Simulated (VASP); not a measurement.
# Si4IrPd (P6/mmm) in VASP: notebook

The runs below take Si4IrPd through single point, relaxation of cell and atoms, with PBE.

Everything below comes from runs of VASP 6.6.1. Logs are shortened: lines on timing, memory, paths and dates and some standing lists are left out, and cuts for length are marked.

### 1 The cell of the first run

Symmetry: P6/mmm, No. 191, hexagonal system. The conventional cell has a = 4.289 Å, b = 4.289 Å, c = 5.502 Å, α = 90.00°, β = 90.00°, γ = 120.00°. Within 3.3 Å of Si (site symmetry 3m) lie 5 Si at 2.48 to 2.89 Å and 3 Ir at 2.80 Å and 3 Pd at 2.87 Å. Within 3.6 Å of Pd (site symmetry 6/mmm) lie 2 Ir at 2.75 Å and 12 Si at 2.87 Å. Within 3.6 Å of Ir (site symmetry 6/mmm) lie 2 Pd at 2.75 Å and 12 Si at 2.80 Å.

The cell was generated, and may not be a known phase.

### 2 Single point, PBE

Contents of INCAR:

```
PREC     = Accurate       # precision mode
ENCUT    = 500            # plane-wave cutoff, eV
EDIFF    = 1E-6           # SCF threshold, eV
ISMEAR   = 0              # smearing method
SIGMA    = 0.2            # smearing width, eV
LREAL    = F              # projectors in reciprocal space
LASPH    = T              # aspherical terms in the spheres
NELM     = 120            # most SCF steps
ALGO     = Normal         # electronic algorithm
ISIF     = 2              # what is computed and relaxed
LWAVE    = F              # write WAVECAR
LCHARG   = F              # write CHGCAR
GGA      = PE             # functional
NBANDS   = 26             # bands
GGA_COMPAT= F
```

Contents of KPOINTS:

```
regular mesh
0
Gamma
  4 4 3
```

Contents of POSCAR:

```
Si4IrPd
1.0
    4.2891277147      0.0000000029      0.0000000000
   -2.1445638599      3.7144935596      0.0000000000
    0.0000000000      0.0000000000      5.5019574566
Si Pd Ir
4 1 1
Direct
    0.3333333333      0.6666666667      0.7624999101
    0.3333333333      0.6666666667      0.2375000899
    0.6666666667      0.3333333333      0.2375000899
    0.6666666667      0.3333333333      0.7624999101
    0.0000000000      0.0000000000      0.5000000000
    0.0000000000      0.0000000000      0.0000000000
```

Potentials or basis: VASP PAW PBE potentials, release 64 (Si, Pd, Ir).

On the command line:

```console
$ cat potpaw_PBE.64/Si/POTCAR potpaw_PBE.64/Pd/POTCAR potpaw_PBE.64/Ir/POTCAR > POTCAR
$ mpirun -np 1 vasp_std > vasp.out
```

OUTCAR:

```text
PREC = Accurate
   ENCUT = 500
   EDIFF = 1E-6
   ISMEAR = 0
   LREAL = F
   LASPH = T
   NELM = 120
   ISIF = 2
   GGA = PE

 ion  position               nearest neighbor table
   1  0.333  0.667  0.762-   4 2.48   4 2.48   4 2.48   2 2.61   6 2.80   6 2.80   6 2.80   5 2.87
                             5 2.87   5 2.87   2 2.89
   2  0.333  0.667  0.238-   3 2.48   3 2.48   3 2.48   1 2.61   6 2.80   6 2.80   6 2.80   5 2.87
                             5 2.87   5 2.87   1 2.89
   3  0.667  0.333  0.238-   2 2.48   2 2.48   2 2.48   4 2.61   6 2.80   6 2.80   6 2.80   5 2.87
                             5 2.87   5 2.87   4 2.89
   4  0.667  0.333  0.762-   1 2.48   1 2.48   1 2.48   3 2.61   6 2.80   6 2.80   6 2.80   5 2.87
                             5 2.87   5 2.87   3 2.89
   5  0.000  0.000  0.500-   6 2.75   6 2.75   3 2.87   4 2.87   1 2.87   2 2.87   3 2.87   4 2.87
                             1 2.87   2 2.87   3 2.87   4 2.87   1 2.87   2 2.87
   6  0.000  0.000  0.000-   5 2.75   5 2.75   3 2.80   4 2.80   1 2.80   2 2.80   3 2.80   4 2.80
                             1 2.80   2 2.80   3 2.80   4 2.80   1 2.80   2 2.80

  LATTYP: Found a hexagonal cell.
 ALAT       =     4.2891277147
 C/A-ratio  =     1.2827683908

  Lattice vectors:

 A1 = (   4.2891277147,   0.0000000029,   0.0000000000)
 A2 = (  -2.1445638599,   3.7144935596,   0.0000000000)
 A3 = (   0.0000000000,   0.0000000000,   5.5019574566)

Analysis of symmetry for initial positions (statically):
=====================================================================
 Subroutine PRICEL returns:
 Original cell was already a primitive cell.

 Routine SETGRP: Setting up the symmetry group for a
 hexagonal supercell.

 Subroutine GETGRP returns: Found 24 space group operations
 (whereof 24 operations were pure point group operations)
 out of a pool of 24 trial point group operations.

The static configuration has the point symmetry D_6h.

Analysis of symmetry for dynamics (positions and initial velocities):
=====================================================================
 Subroutine PRICEL returns:
 Original cell was already a primitive cell.

 Routine SETGRP: Setting up the symmetry group for a
 hexagonal supercell.

 Subroutine GETGRP returns: Found 24 space group operations
 (whereof 24 operations were pure point group operations)
 out of a pool of 24 trial point group operations.

The dynamic configuration has the point symmetry D_6h.

 Subroutine INISYM returns: Found 24 space group operations
 (whereof 24 operations are pure point group operations),
 and found     1 'primitive' translations

----------------------------------------------------------------------------------------

                                     Primitive cell

  volume of cell :      87.6568

  direct lattice vectors                    reciprocal lattice vectors
     4.289127715  0.000000003  0.000000000     0.233147639  0.134607852  0.000000000
    -2.144563860  3.714493560  0.000000000    -0.000000000  0.269215704  0.000000000
     0.000000000  0.000000000  5.501957457     0.000000000  0.000000000  0.181753496

  length of vectors
     4.289127715  4.289127715  5.501957457     0.269215704  0.269215704  0.181753496

  position of ions in fractional coordinates (direct lattice)
     0.333333333  0.666666667  0.762499910
     0.333333333  0.666666667  0.237500090
     0.666666667  0.333333333  0.237500090
     0.666666667  0.333333333  0.762499910
     0.000000000  0.000000000  0.500000000
     0.000000000  0.000000000  0.000000000

  ion indices of the primitive-cell ions
   primitive index   ion index
                 1           1
                 2           2
                 3           3
                 4           4
                 5           5
                 6           6

----------------------------------------------------------------------------------------

 KPOINTS: regular mesh

Automatic generation of k-mesh.
 Grid dimensions read from file:
 generate k-points for:    4    4    3

 Generating k-lattice:

  Cartesian coordinates                     Fractional coordinates (reciprocal lattice)
     0.058286910  0.033651963  0.000000000     0.250000000  0.000000000  0.000000000
    -0.000000000  0.067303926  0.000000000    -0.000000000  0.250000000  0.000000000
     0.000000000  0.000000000  0.060584499     0.000000000  0.000000000  0.333333333

  Length of vectors
     0.067303926  0.067303926  0.060584499

  Shift w.r.t. Gamma in fractional coordinates (k-lattice)
     0.000000000  0.000000000  0.000000000

 Subroutine IBZKPT returns following result:
 ===========================================

 Found      8 irreducible k-points:

 Following reciprocal coordinates:
            Coordinates               Weight
  0.000000  0.000000  0.000000      1.000000
  0.250000  0.000000  0.000000      6.000000
  0.500000  0.000000  0.000000      3.000000
  0.250000  0.250000  0.000000      6.000000
  0.000000  0.000000  0.333333      2.000000
  0.250000  0.000000  0.333333     12.000000
  0.500000  0.000000  0.333333      6.000000
  0.250000  0.250000  0.333333     12.000000
   k-points           NKPTS =      8   k-points in BZ     NKDIM =      8   number of bands    NBANDS=     26
   number of dos      NEDOS =    301   number of ions     NIONS =      6
   total plane-waves  NPLWV =  40960
   dimension x,y,z NGX =    32 NGY =   32 NGZ =   40
   dimension x,y,z NGXF=    64 NGYF=   64 NGZF=   80
   ions per type =               4   1   1
   NGX,Y,Z   is equivalent  to a cutoff of  12.40, 12.40, 12.09 a.u.
   NGXF,Y,Z  is equivalent  to a cutoff of  24.81, 24.81, 24.17 a.u.
 SYSTEM =  unknown system
   PREC   = accura    normal or accurate (medium, high low for compatibility)
   ISTART =      0    job   : 0-new  1-cont  2-samecut
   ICHARG =      2    charge: 1-file 2-atom 10-const
   ISPIN  =      1    spin polarized calculation?
   LNONCOLLINEAR =      F non collinear calculations
   LSORBIT =      F    spin-orbit coupling
   LASPH  =      T    aspherical Exc in radial PAW
   ENCUT  =  500.0 eV  36.75 Ry    6.06 a.u.   7.82  7.82 10.03*2*pi/ulx,y,z
   NELM   =    120;   NELMIN=  2; NELMDL= -5     # of ELM steps
   EDIFF  = 0.1E-05   stopping-criterion for ELM
   LREAL  =      F    real-space projection
   EDIFFG = 0.1E-04   stopping-criterion for IOM
   NSW    =      0    number of steps for IOM
   IBRION =     -1    ionic relax: 0-MD 1-quasi-New 2-CG
   NFREE  =      0    steps in history (QN), initial steepest desc. (CG)
   ISIF   =      2    stress and relaxation
   ISYM   =      2    0-nonsym 1-usesym 2-fastsym
   POTIM  = 0.5000    time-step for ionic-motion
   TEBEG  =    0.0;   TEEND  =   0.0 temperature during run
   PSTRESS=    0.0 pullay stress
   NELECT =      35.0000    total number of electrons
   NUPDOWN=      -1.0000    fix difference up-down
   EMIN   =  10.00;   EMAX   =-10.00  energy-range for DOS
   EFERMI =   0.00;   METHOD = LEGACY
   ISMEAR =     0;   SIGMA  =   0.20  broadening in eV -4-tet -1-fermi 0-gaus
   EFERMI_NEDOS =   21; number of points for ismear=-14 and -15
   IALGO  =     38    algorithm
   IMIX   =      4    mixing-type and parameters
     AMIX     =   0.40;   BMIX     =  1.00
     AMIX_MAG =   1.60;   BMIX_MAG =  1.00
  volume/ion in A,a.u.               =      14.61        98.59
  Fermi-wavevector in a.u.,A,eV,Ry     =   1.205505  2.278074 19.772552  1.453242
  Thomas-Fermi vector in A             =   2.341199
   LORBIT       =      0    0 simple, 1 ext, 2 COOP (PROOUT), +10 PAW based schemes
   GGA     = PE    functional components
   LHFCALC =     F    Hartree Fock is set to
   AEXX    =    0.0000 exact exchange contribution
   IVDW    =     0    specifies the selected vdW correction
   LEPSILON=     F    determine dielectric tensor
   LRPA    =     F    only Hartree local field effects (RPA)
 non-spin polarized calculation
 Gauss-broadening in eV      SIGMA  =   0.20
  energy-cutoff  :      500.00
  volume of cell :       87.66
 maximum number of plane-waves:      2242
 NGX is ok and might be reduce to    32

 number of electron      35.0000008 magnetization

 Free energy of the ion-electron system (eV)
  ---------------------------------------------------
  ext. energy  EPLUGINS =         0.00000000
  ---------------------------------------------------
  free energy    TOTEN  =       -34.20813197 eV

  energy without entropy =      -34.12041098  energy(sigma->0) =      -34.16427148

 E-fermi :  10.0125     XC(G=0): -11.9123

 val. band max:       10.0079948104   @ k =   0.5000   0.0000   0.3333
 cond. band min:      10.0786875635   @ k =   0.0000   0.0000   0.0000
 fundamental gap:      0.0706927531
 Fermi energy:        10.0125423905

 k-point     1 :       0.0000    0.0000    0.0000
  band No.  band energies     occupation
      1      -3.3433      2.00000
      2       0.6759      2.00000
      3       2.5042      2.00000
      4       4.1151      2.00000
      5       4.1151      2.00000
      6       5.1973      2.00000
[... 18 lines left out ...]
     25      16.4292      0.00000
     26      16.4804      0.00000

 k-point     2 :       0.2500    0.0000    0.0000
  band No.  band energies     occupation
      1      -2.6682      2.00000
      2       0.9381      2.00000
      3       1.8579      2.00000
      4       3.1991      2.00000
      5       4.4045      2.00000
      6       4.7948      2.00000
[... 18 lines left out ...]
     25      14.3497      0.00000
     26      15.4219      0.00000

 k-point     3 :       0.5000    0.0000    0.0000
  band No.  band energies     occupation
      1      -1.1265      2.00000
      2      -0.3567      2.00000
      3       1.3507      2.00000
      4       3.8236      2.00000
      5       4.2640      2.00000
      6       4.4457      2.00000
[... 108 lines left out ...]
 k-point     7 :       0.5000    0.0000    0.3333
  band No.  band energies     occupation
      1      -0.7513      2.00000
      2       0.1048      2.00000
      3       0.5029      2.00000
      4       1.9581      2.00000
      5       4.6028      2.00000
      6       4.8400      2.00000
[... 18 lines left out ...]
     25      16.3059      0.00000
     26      16.4651      0.00000

 k-point     8 :       0.2500    0.2500    0.3333
  band No.  band energies     occupation
      1      -1.0257      2.00000
      2       0.4335      2.00000
      3       0.7939      2.00000
      4       2.1574      2.00000
      5       3.2041      2.00000
      6       4.5604      2.00000
[... 18 lines left out ...]
     25      14.6415      0.00000
     26      16.3076      0.00000

------------------------ aborting loop because EDIFF is reached ----------------------------------------

  FORCE on cell =-STRESS in cart. coord.  units (eV):
  Direction    XX          YY          ZZ          XY          YZ          ZX
  --------------------------------------------------------------------------------------
  -------------------------------------------------------------------------------------
  Total       -0.2694512     -0.2694512     -0.0315765      0.0000000      0.0000000      0.0000000
  in kB       -4.9249853     -4.9249853     -0.5771494      0.0000000      0.0000000      0.0000000
  external PRESSURE =      -3.4757067 kB  Pullay stress =       0.0000000 kB

 VOLUME and BASIS-vectors are now :
 -----------------------------------------------------------------------------
  energy-cutoff  :      500.00
  volume of cell :       87.66
      direct lattice vectors                 reciprocal lattice vectors
     4.289127715  0.000000003  0.000000000     0.233147639  0.134607852  0.000000000
    -2.144563860  3.714493560  0.000000000    -0.000000000  0.269215704  0.000000000
     0.000000000  0.000000000  5.501957457     0.000000000  0.000000000  0.181753496

 POSITION                                       TOTAL-FORCE (eV/Angst)
 -----------------------------------------------------------------------------------
     -0.00000      2.47633      4.19524        -0.000000     -0.000000      0.014790
     -0.00000      2.47633      1.30672        -0.000000     -0.000000     -0.014790
      2.14456      1.23816      1.30672         0.000000      0.000000     -0.014790
      2.14456      1.23816      4.19524         0.000000      0.000000      0.014790
      0.00000      0.00000      2.75098        -0.000000      0.000000      0.000000
      0.00000      0.00000      0.00000        -0.000000      0.000000      0.000000
 -----------------------------------------------------------------------------------
    total drift:                                0.000000     -0.000000      0.000000

  FREE ENERGIE OF THE ION-ELECTRON SYSTEM (eV)
  ---------------------------------------------------
  free  energy   TOTEN  =       -34.2081319717 eV

  energy  without entropy=      -34.1204109797  energy(sigma->0) =      -34.16427148
```

It took 21 s on 1 thread of Intel Xeon 8481C, shared host; peak memory 0.2 GiB.

What came out:

```
Free energy            : -34.2081 eV
Pressure               : -0.3 GPa
Largest force          : 0.015 eV/Å
Band gap on the k mesh : zero (an odd number of electrons rules out a gap without spin polarisation)
```

Forces on the atoms (eV/Å):
```
Si   0.000  0.000  0.015
Si   0.000  0.000 -0.015
Si   0.000  0.000 -0.015
Si   0.000  0.000  0.015
Pd   0.000  0.000  0.000
Ir   0.000  0.000  0.000
```

Caveat: the k points lie up to 0.42 Å⁻¹ apart, too coarse for converged energies and pressures of a metal; spin-orbit coupling is left out, which moves the levels of the heavy elements; an odd number of electrons without spin polarisation forces a metal; a magnetic or distorted state may lie lower.

### 3 Single point, PBE

This run uses another cell than the first one, of 25.33 Å³/atom.

Contents of INCAR:

```
SYSTEM = Si4IrPd
PREC     = Accurate       ! precision mode
ENCUT    = 500            ! plane-wave cutoff, eV
EDIFF    = 1E-6           ! SCF threshold, eV
ISMEAR   = 0              ! smearing method
SIGMA    = 0.2            ! smearing width, eV
LREAL    = .False.        ! projectors in reciprocal space
LASPH    = .True.         ! aspherical terms in the spheres
NELM     = 120            ! most SCF steps
ALGO     = Normal         ! electronic algorithm
ISIF     = 2              ! what is computed and relaxed
LWAVE    = .False.        ! write WAVECAR
LCHARG   = .True.         ! write CHGCAR
GGA      = PE             ! functional
LELF     = .True.         ! ELF
LVHAR    = .True.       
NBANDS   = 26             ! bands
GGA_COMPAT= .False.
```

Contents of KPOINTS:

```
Automatic mesh
0
Gamma
  5 5 2
  0 0 0
```

Contents of POSCAR:

```
Si4IrPd
1.0
    4.3361393885     -0.0000000034      0.0000000000
   -2.1680696913      3.7552068665      0.0000000000
    0.0000000000      0.0000000000      9.3345928015
Si Pd Ir
4 1 1
Direct
    0.0000000000      0.0000000000      0.7623998661
    0.0000000000      0.0000000000      0.2376001339
    0.3333333333      0.6666666667      0.5000000000
    0.6666666667      0.3333333333      0.5000000000
    0.0000000000      0.0000000000      0.5000000000
    0.0000000000      0.0000000000      0.0000000000
```

Potentials or basis: VASP PAW PBE potentials, release 64 (Si, Pd, Ir).

On the command line:

```console
$ cat potpaw_PBE.64/Si/POTCAR potpaw_PBE.64/Pd/POTCAR potpaw_PBE.64/Ir/POTCAR > POTCAR
$ mpirun -np 1 vasp_std > vasp.out
```

It took 47 s on 1 thread of Intel Xeon (Emerald Rapids), shared host; peak memory 0.27 GiB.

It converged, with:

| Item | Value |
| --- | --- |
| Free energy | -29.0093 eV |
| Pressure | 0.5 GPa |
| Largest force | 0.082 eV/Å |
| Band gap on the k mesh | zero (an odd number of electrons rules out a gap without spin polarisation) |

Forces in eV/Å, atoms in the order of the input:
```
Si   0.000  0.000 -0.082
Si   0.000  0.000  0.082
Si   0.000  0.000  0.000
Si   0.000  0.000  0.000
Pd   0.000  0.000  0.000
Ir   0.000  0.000  0.000
```

Stress tensor (GPa, compression positive):
```
0.56 0.00 0.00
0.00 0.56 0.00
0.00 0.00 0.33
```

Levels at points of the mesh, in eV from the Fermi level:
| k point | band 15 | band 16 | band 17 | band 18 | band 19 | band 20 |
| --- | --- | --- | --- | --- | --- | --- |
| (0.00, 0.00, 0.00) | -0.84 | -0.49 | -0.49 | -0.30 | 0.42 | 0.42 |
| (0.00, 0.00, 0.50) | -0.58 | -0.49 | -0.49 | 0.07 | 0.42 | 0.42 |

Caveat: spin-orbit coupling is left out, which moves the levels of the heavy elements; an odd number of electrons without spin polarisation forces a metal; a magnetic or distorted state may lie lower.

(Continued in part 2 of 2.)

The gap in the log of VASP goes by the Fermi energy; the results here count the filled bands.